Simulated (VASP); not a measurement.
# HfN (Fm-3m) in VASP: single point with PBE+D3(BJ)

Aim: the single point of HfN with PBE+D3(BJ).

All numbers are computed with VASP 6.6.1; they aren't measurements. Logs are shortened: lines on timing, memory, paths and dates and some standing lists are left out, and cuts for length are marked.

## 1. The cell of the first run

The structure is cubic, space group Fm-3m (No. 225). Conventional cell: a = 4.512 Å, b = 4.512 Å, c = 4.512 Å, α = 90.00°, β = 90.00°, γ = 90.00°. Hf (site symmetry m-3m) has 6 N at 2.26 Å within 3.0 Å. N (site symmetry m-3m) has 6 Hf at 2.26 Å within 3.0 Å.

## 2. Single point, PBE+D3(BJ)

INCAR reads:

```
ALGO     = Normal         # electronic algorithm
EDIFF    = 1E-6           # SCF threshold, eV
ENCUT    = 600            # plane-wave cutoff, eV
GGA      = PE             # functional
GGA_COMPAT= False        
ISIF     = 2              # what is computed and relaxed
ISMEAR   = 0              # smearing method
IVDW     = 12             # dispersion correction
LASPH    = True           # aspherical terms in the spheres
LCHARG   = False          # write CHGCAR
LREAL    = False          # projectors in reciprocal space
LWAVE    = False          # write WAVECAR
NBANDS   = 14             # bands
NELM     = 120            # most SCF steps
PREC     = Accurate       # precision mode
SIGMA    = 0.1            # smearing width, eV
```

KPOINTS reads:

```
k-points
0
Gamma
  8 8 8
```

POSCAR reads:

```
HfN
1.0
    0.0000000000      2.2558601200      2.2558601200
    2.2558601200      0.0000000000      2.2558601200
    2.2558601200      2.2558601200      0.0000000000
Hf N
1 1
Direct
    0.0000000000      0.0000000000      0.0000000000
    0.5000000000      0.5000000000      0.5000000000
```

Potentials or basis: VASP PAW PBE potentials, release 64 (Hf_pv, N).

Command:

```
cat potpaw_PBE.64/Hf_pv/POTCAR potpaw_PBE.64/N/POTCAR > POTCAR
mpirun -np 1 vasp_std > vasp.out
```

OUTCAR:

```text
EDIFF = 1E-6
   ENCUT = 600
   GGA = PE
   ISIF = 2
   ISMEAR = 0
   IVDW = 12
   LASPH = True
   LREAL = False
   NELM = 120
   PREC = Accurate
 IVDW          = 12

 ion  position               nearest neighbor table
   1  0.000  0.000  0.000-   2 2.26   2 2.26   2 2.26   2 2.26   2 2.26   2 2.26
   2  0.500  0.500  0.500-   1 2.26   1 2.26   1 2.26   1 2.26   1 2.26   1 2.26

  LATTYP: Found a face centered cubic cell.
 ALAT       =     4.5117202400

  Lattice vectors:

 A1 = (   0.0000000000,   2.2558601200,   2.2558601200)
 A2 = (   2.2558601200,   0.0000000000,   2.2558601200)
 A3 = (   2.2558601200,   2.2558601200,   0.0000000000)

Analysis of symmetry for initial positions (statically):
=====================================================================
 Subroutine PRICEL returns:
 Original cell was already a primitive cell.

 Routine SETGRP: Setting up the symmetry group for a
 face centered cubic supercell.

 Subroutine GETGRP returns: Found 48 space group operations
 (whereof 48 operations were pure point group operations)
 out of a pool of 48 trial point group operations.

The static configuration has the point symmetry O_h .

Analysis of symmetry for dynamics (positions and initial velocities):
=====================================================================
 Subroutine PRICEL returns:
 Original cell was already a primitive cell.

 Routine SETGRP: Setting up the symmetry group for a
 face centered cubic supercell.

 Subroutine GETGRP returns: Found 48 space group operations
 (whereof 48 operations were pure point group operations)
 out of a pool of 48 trial point group operations.

The dynamic configuration has the point symmetry O_h .

 Subroutine INISYM returns: Found 48 space group operations
 (whereof 48 operations are pure point group operations),
 and found     1 'primitive' translations

----------------------------------------------------------------------------------------

                                     Primitive cell

  volume of cell :      22.9597

  direct lattice vectors                    reciprocal lattice vectors
     0.000000000  2.255860120  2.255860120    -0.221644948  0.221644948  0.221644948
     2.255860120  0.000000000  2.255860120     0.221644948 -0.221644948  0.221644948
     2.255860120  2.255860120  0.000000000     0.221644948  0.221644948 -0.221644948

  length of vectors
     3.190267977  3.190267977  3.190267977     0.383900312  0.383900312  0.383900312

[... 90 lines left out ...]
   PSTRESS=    0.0 pullay stress
   NELECT =      15.0000    total number of electrons
   NUPDOWN=      -1.0000    fix difference up-down
   EMIN   =  10.00;   EMAX   =-10.00  energy-range for DOS
   EFERMI =   0.00;   METHOD = LEGACY
   ISMEAR =     0;   SIGMA  =   0.10  broadening in eV -4-tet -1-fermi 0-gaus
   EFERMI_NEDOS =   21; number of points for ismear=-14 and -15
   IALGO  =     38    algorithm
   IMIX   =      4    mixing-type and parameters
     AMIX     =   0.40;   BMIX     =  1.00
     AMIX_MAG =   1.60;   BMIX_MAG =  1.00
  volume/ion in A,a.u.               =      11.48        77.47
  Fermi-wavevector in a.u.,A,eV,Ry     =   1.420528  2.684408 27.455188  2.017899
  Thomas-Fermi vector in A             =   2.541434
   LORBIT       =      0    0 simple, 1 ext, 2 COOP (PROOUT), +10 PAW based schemes
   GGA     = PE    functional components
   LHFCALC =     F    Hartree Fock is set to
   AEXX    =    0.0000 exact exchange contribution
   IVDW    =    12    specifies the selected vdW correction
   LEPSILON=     F    determine dielectric tensor
   LRPA    =     F    only Hartree local field effects (RPA)
 non-spin polarized calculation
 Gauss-broadening in eV      SIGMA  =   0.10
  energy-cutoff  :      600.00
  volume of cell :       22.96
 maximum number of plane-waves:       778
 NGX is ok and might be reduce to    28

 number of electron      15.0000002 magnetization

 Free energy of the ion-electron system (eV)
  ---------------------------------------------------
  ext. energy  EPLUGINS =         0.00000000
  ---------------------------------------------------
  free energy    TOTEN  =       -21.74099940 eV

  energy without entropy =      -21.73702959  energy(sigma->0) =      -21.73901450

 E-fermi :   8.4165     XC(G=0): -12.7550

 val. band max:        8.3784885635   @ k =   0.1250   0.0000   0.0000
 cond. band min:       8.4272210472   @ k =   0.3750   0.1250   0.0000
 fundamental gap:      0.0487324837
 Fermi energy:         8.4165344770

 k-point     1 :       0.0000    0.0000    0.0000
  band No.  band energies     occupation
      1     -22.7240      2.00000
      2     -22.7240      2.00000
      3     -22.7240      2.00000
      4      -9.1056      2.00000
      5       5.3997      2.00000
      6       5.3997      2.00000
      7       5.3997      2.00000
      8       8.0704      2.00000
      9       8.0704      2.00000
     10       8.0704      2.00000
     11      10.2622      0.00000
     12      10.3969      0.00000
     13      10.3969      0.00000
     14      17.9932      0.00000
[... 377 lines left out ...]
      1     -23.5392      2.00000
      2     -23.0538      2.00000
      3     -22.8940      2.00000
      4      -6.9003      2.00000
      5       0.6752      2.00000
      6       2.6506      2.00000
      7       2.7144      2.00000
      8      10.0702      0.00000
      9      10.4970      0.00000
     10      12.8063      0.00000
     11      14.8112      0.00000
     12      16.2352      0.00000
     13      17.8460      0.00000
     14      19.1797      0.00000

 [... further k-points ...]

------------------------ aborting loop because EDIFF is reached ----------------------------------------

 Edisp (eV)   -0.77577

 E8    (eV) :    -0.3639

  FORCE on cell =-STRESS in cart. coord.  units (eV):
  Direction    XX          YY          ZZ          XY          YZ          ZX
  --------------------------------------------------------------------------------------
  -------------------------------------------------------------------------------------
  Total      -0.18983    -0.18983    -0.18983    -0.00000    -0.00000     0.00000
  in kB     -13.24646   -13.24646   -13.24646    -0.00000    -0.00000     0.00000
  external pressure =      -13.25 kB  Pullay stress =        0.00 kB

 VOLUME and BASIS-vectors are now :
 -----------------------------------------------------------------------------
  energy-cutoff  :      600.00
  volume of cell :       22.96
      direct lattice vectors                 reciprocal lattice vectors
     0.000000000  2.255860120  2.255860120    -0.221644948  0.221644948  0.221644948
     2.255860120  0.000000000  2.255860120     0.221644948 -0.221644948  0.221644948
     2.255860120  2.255860120  0.000000000     0.221644948  0.221644948 -0.221644948

 POSITION                                       TOTAL-FORCE (eV/Angst)
 -----------------------------------------------------------------------------------
      0.00000      0.00000      0.00000         0.000000     -0.000000     -0.000000
      2.25586      2.25586      2.25586        -0.000000      0.000000      0.000000
 -----------------------------------------------------------------------------------
    total drift:                                0.000000      0.000000      0.000000

  FREE ENERGIE OF THE ION-ELECTRON SYSTEM (eV)
  ---------------------------------------------------
  free  energy   TOTEN  =       -22.5167657437 eV

  energy  without entropy=      -22.5127959354  energy(sigma->0) =      -22.51478084
```

Run time: 10 s. Hardware: 1 thread of Intel Xeon 8481C, shared host; peak memory 0.17 GiB.

What came out:

```
Free energy                : -22.5168 eV
Pressure                   : -1.3 GPa
Band gap on the k mesh     : zero (an odd number of electrons rules out a gap without spin polarisation)
Dispersion energy per atom : -0.388 eV
```

Caveat: spin-orbit coupling is left out, which moves the levels of the heavy elements; an odd number of electrons without spin polarisation forces a metal; a magnetic or distorted state may lie lower.

The gap in the log of VASP goes by the Fermi energy; the results here count the filled bands.